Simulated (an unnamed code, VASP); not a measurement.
**One calculation of CaZn2Re2, two programs**

```
Zn Ca Re
1.0
     3.99106    0.00000    0.00000
    -1.99553    3.45636    0.00000
     0.00000    0.00000    6.70779
Zn Ca Re
2 1 2
Direct
  0.33330 0.66670 0.63070
  0.66670 0.33330 0.36930
  0.00000 0.00000 0.00000
  0.33330 0.66670 0.25710
  0.66670 0.33330 0.74290
```

Alike in both runs: task single point; functional PBEsol; k mesh 10 × 10 × 5; no spin polarisation.

```csv
,VASP,unnamed code
version,VASP 6.6.1,unnamed code
potentials or method,"VASP PAW PBE potentials, release 64 (Zn, Ca_sv, Re)",PAW plane waves
plane-wave cutoff (eV),520,420
occupations,"fermi-dirac, width 0.1 eV",fermi-dirac
valence electrons in the cell,48,64
```

```tsv
	VASP	unnamed code	unnamed code less VASP
pressure (GPa)	7.5	7.1	-0.46
traceless stress, the component that is largest in VASP (GPa)	-0.45	-0.42	+0.028
rms of the force components (eV/Å)	0.337	0.318	-0.0187
```

VASP's potentials were made for PBE, not for PBEsol. Atom by atom the forces differ by 0.019 eV/Å (rms over components). VASP's potentials hold 48 valence electrons a cell and the unnamed code's 64, so a difference there can come from the potentials and not from the codes. The unnamed code's warnings: structure snapped to symmetry.

Spin-orbit coupling is off throughout.
